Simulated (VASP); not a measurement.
A run of VASP 6.6.1:

File INCAR:

```
ALGO     = Normal         # electronic algorithm
EDIFF    = 1E-6           # SCF threshold, eV
ENCUT    = 600            # plane-wave cutoff, eV
GGA      = PE             # functional
GGA_COMPAT= False        
ISIF     = 2              # what is computed and relaxed
ISMEAR   = 0              # smearing method
ISPIN    = 2              # spin polarisation
LASPH    = True           # aspherical terms in the spheres
LCHARG   = False          # write CHGCAR
LORBIT   = 11             # projections on sites
LREAL    = False          # projectors in reciprocal space
LWAVE    = False          # write WAVECAR
MAGMOM   = 0 0 0 1 1 1    # initial moments
NBANDS   = 30             # bands
NELM     = 200            # most SCF steps
PREC     = Accurate       # precision mode
SIGMA    = 0.1            # smearing width, eV
```

Contents of KPOINTS:

```
k-points
0
Gamma
  6 6 6
```

The input POSCAR:

```
Al2GaN3
1.0
    2.0731541300      1.1969361000      6.1066389600
   -2.0731541300      1.1969361000      6.1066389600
    0.0000000000     -2.3938721900      6.1066389600
Al Ga N
2 1 3
Direct
    0.7693458000      0.7693458000      0.7693458000
    0.2306542000      0.2306542000      0.2306542000
    0.5000000000      0.5000000000      0.5000000000
    0.5000000000      0.5000000000      0.0000000000
    0.0000000000      0.5000000000      0.5000000000
    0.5000000000      0.0000000000      0.5000000000
```

Potentials or basis: VASP PAW PBE potentials, release 64 (Al, Ga_d, N).

Command:

```sh
$ cat potpaw_PBE.64/Al/POTCAR potpaw_PBE.64/Ga_d/POTCAR potpaw_PBE.64/N/POTCAR > POTCAR
$ mpirun -np 1 vasp_std > vasp.out
```

Hardware: 1 thread of Oxide Virtual Turin-like Processor, on a shared host.

Question: Estimate the wall time of this run.

Answer: Run time: 15 min on 1 thread of Oxide Virtual Turin-like Processor, with other jobs on the host, peak memory 0.57 GiB. Counts: scf iterations 16, k points 32.
